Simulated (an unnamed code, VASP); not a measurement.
SrAg2B2: VASP beside the unnamed code

```
Sr Ag B
1.0
     3.56613   -2.06684   -0.01395
     3.56613    2.06684   -0.01395
    -2.34195    0.00000    6.00332
Sr Ag B
1 2 2
Direct
  0.00000 0.00000 0.50000
  0.20777 0.20777 0.12170
  0.79223 0.79223 0.87830
  0.45244 0.45244 0.86327
  0.54756 0.54756 0.13673
```

Change from the starting cell: species swapped into the CaIn2N2 type (C2/m, No. 12).

Alike in both runs: functional PBE; k mesh 10 × 10 × 6; occupations gaussian, width 0.1 eV; no spin polarisation.

The unnamed code relaxed the structure, and its values are those at the end. VASP's run is a single point on that final structure, the one shown.

|  | VASP | unnamed code |
| --- | --- | --- |
| version | VASP 6.6.1 | unnamed code |
| potentials or method | VASP PAW PBE potentials, release 64 (Sr_sv, Ag, B) | scalar-relativistic, plane waves, PAW |
| plane-wave cutoff (eV) | 520 | 420 |
| valence electrons in the cell | 38 | 54 |

The unnamed code gave:

```
gap on the k mesh at the Fermi level (eV) : none
pressure (GPa)                            : 0.0
rms of the force components (eV/Å)        : 0.002
```

Question: Estimate VASP's values.

Answer: gap on the k mesh at the Fermi level (eV): none; pressure (GPa): 0.0; rms of the force components (eV/Å): 0.006.

A gap of «none» marks a metal or a gap that the smearing closes. With one functional, cell and mesh, what is left measures potentials, basis and numerics. VASP's potentials hold 38 valence electrons a cell and the unnamed code's 54, so a difference there can come from the potentials and not from the codes.

Cost of the runs:

- unnamed code: 74 s of wall time on 1 thread of an Intel Xeon Platinum 8488C (Sapphire Rapids), started by `dft run input.yaml --threads 1 --pin off --max-ram 2560MiB --backend cpu --events-out ev --progress --plain --runs-dir out`.

Each run was timed once on a host shared with other jobs, which can slow it. The unnamed code's time covers its whole relaxation, of 5 steps. The unnamed code was a development build. These times show the scale of the cost.
